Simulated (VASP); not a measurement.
Here is a VASP 6.6.1 calculation.

File INCAR:

```
PREC = Accurate ; ENCUT = 600
EDIFF = 1E-6 ; ISMEAR = 0
SIGMA = 0.1 ; LREAL = False
LASPH = True ; NELM = 60
ALGO = Normal ; ISIF = 3
LWAVE = False ; LCHARG = False
GGA = PE ; IBRION = 2
NSW = 90 ; EDIFFG = -0.04
```

File KPOINTS:

```
Automatic mesh
0
Gamma
  6 6 6
```

Contents of POSCAR:

```
Al3Ru
1.0
   -2.4838763700      2.4838763700      2.4838763700
    2.4838763700     -2.4838763700      2.4838763700
    2.4838763700      2.4838763700     -2.4838763700
Al Ru
3 1
Direct
    0.0000000000      0.5000000000      0.5000000000
    0.5000000000      0.0000000000      0.5000000000
    0.5000000000      0.5000000000      0.0000000000
    0.0000000000      0.0000000000      0.0000000000
```

Potentials or basis: VASP PAW PBE potentials, release 64 (Al, Ru_pv).

Run with:

```console
$ cat potpaw_PBE.64/Al/POTCAR potpaw_PBE.64/Ru_pv/POTCAR > POTCAR
$ mpirun -np 1 vasp_std > vasp.out
```

Question: What does it give for the relaxed cell?

Answer: a = 4.512 Å, b = 4.512 Å, c = 4.512 Å, α = 109.47°, β = 109.47°, γ = 109.47°.

Question: What does it give for the space group after relaxing (to 0.1 Å)?

Answer: Im-3m (No. 229).

Question: Estimate the band gap on the k mesh.

Answer: Zero (an odd number of electrons rules out a gap without spin polarisation).

Question: Estimate the relaxed volume.

Answer: 17.67 Å³/atom.

Final structure:
```
Al Ru
1.0
    -2.60485    2.60485    2.60485
     2.60485   -2.60485    2.60485
     2.60485    2.60485   -2.60485
Al Ru
3 1
Direct
  0.00000 0.50000 0.50000
  0.50000 0.00000 0.50000
  0.50000 0.50000 0.00000
  0.00000 0.00000 0.00000
```

Caveat: the volume moved by over 15 % at a fixed basis, so the end points are rough.

Run time: the PBE cell relaxation behind this (4 atoms in its input) took 29 s (wall time) on one MPI rank of AMD EPYC 9R45 (Zen 5). The host was shared with other jobs, which can slow a run.
